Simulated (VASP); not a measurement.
Wanted: the native input for a VASP 6.6.1 run.

| Quantity | Value |
| --- | --- |
| Task | single point |
| Functional | PBE |
| Dispersion | D3(BJ) |
| Potentials or basis | VASP PAW PBE potentials, release 64 (S, Pt) |
| Cutoff | 400 eV |
| k mesh | 9 × 9 × 1 |
| Occupations | gaussian, width 0.05 eV |
| Spin | no spin polarisation |
| Dipole correction | yes |
| Further INCAR settings | ALGO = Normal; EDIFF = 1e-06; NBANDS = 18; NELMDL = -8 |

The structure of PtS2 lies in POSCAR:

```
PtS2
1.0
    3.5415266177      0.0000000000      0.0000000000
   -1.7707633089      3.0670520191      0.0000000000
    0.0000000000      0.0000000000     17.9835350921
S Pt
2 1
Direct
    0.6666666667      0.3333333333      0.2224256788
    0.3333333333      0.6666666667      0.3605261735
    0.0000000000      0.0000000000      0.2914759261
```

These files were run (other wordings do the same):

INCAR

```
  ALGO = Normal
  DIPOL = 0.5 0.5 0.291
  EDIFF = 1E-6
  ENCUT = 400
  GGA = PE
  GGA_COMPAT = F
  IDIPOL = 3
  ISIF = 2
  ISMEAR = 0
  IVDW = 12
  LASPH = T
  LCHARG = F
  LDIPOL = T
  LREAL = F
  LWAVE = F
  NBANDS = 18
  NELM = 120
  NELMDL = -8
  PREC = Accurate
  SIGMA = 0.05
```

KPOINTS

```
k-points
0
Gamma
  9 9 1
```

Potentials or basis: VASP PAW PBE potentials, release 64 (S, Pt).

The run is started by

```sh
$ cat potpaw_PBE.64/S/POTCAR potpaw_PBE.64/Pt/POTCAR > POTCAR
$ mpirun -np 1 vasp_std > vasp.out
```

It gave:

```yaml
Largest_force: 0.039 eV/Å
Band_gap_on_the_k_mesh: 1.84 eV (least direct gap 1.92 eV)
Dispersion_energy_per_atom: -0.276 eV
```

Caveat: spin-orbit coupling is left out, which moves the levels of the heavy elements.

It took 40 s on 1 thread of Intel(R) Xeon(R) Processor (Emerald Rapids), with other jobs on the host, peak memory 0.25 GiB.
